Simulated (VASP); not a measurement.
Set up this calculation in VASP 6.6.1, as the native input.

```yaml
Task: single point
Functional: LDA
Potentials_or_basis: VASP PAW LDA potentials, release 64 (Ac, Se)
Cutoff: 520 eV
k_mesh: 8 × 8 × 8
Occupations: gaussian, width 0.05 eV
Spin: no spin polarisation
Dipole_correction: no
Further_INCAR_settings: ALGO = Normal; EDIFF = 1e-06; NBANDS = 16
```

The structure of AcSe lies in POSCAR:

```
AcSe
1.0
    0.0000000000      3.1344603256      3.1344603256
    3.1344603256      0.0000000000      3.1344603256
    3.1344603256      3.1344603256      0.0000000000
Ac Se
1 1
Direct
    0.5000000000      0.5000000000      0.5000000000
    0.0000000000      0.0000000000      0.0000000000
```

The input as run:

INCAR

```
PREC = Accurate
ENCUT = 520
EDIFF = 1E-6
ISMEAR = 0
SIGMA = 0.05
LREAL = False
LASPH = True
NELM = 60
ALGO = Normal
ISIF = 2
LWAVE = False
LCHARG = False
NBANDS = 16
```

KPOINTS

```
regular mesh
0
Gamma
  8 8 8
```

Potentials or basis: VASP PAW LDA potentials, release 64 (Ac, Se).

Launch:

```console
$ cat potpaw_LDA.64/Ac/POTCAR potpaw_LDA.64/Se/POTCAR > POTCAR
$ mpirun -np 1 vasp_std > vasp.out
```

It gave:

* Pressure: -2.6 GPa
* Band gap on the k mesh: zero (an odd number of electrons rules out a gap without spin polarisation)

Caveat: spin-orbit coupling is left out, which moves the levels of the heavy elements; an odd number of electrons without spin polarisation forces a metal; a magnetic or distorted state may lie lower.

Run time: 29 s on 1 thread of Intel(R) Xeon(R) Platinum 8259CL CPU @ 2.50GHz (Skylake/Cascade Lake) (shared host), peak memory 0.2 GiB.
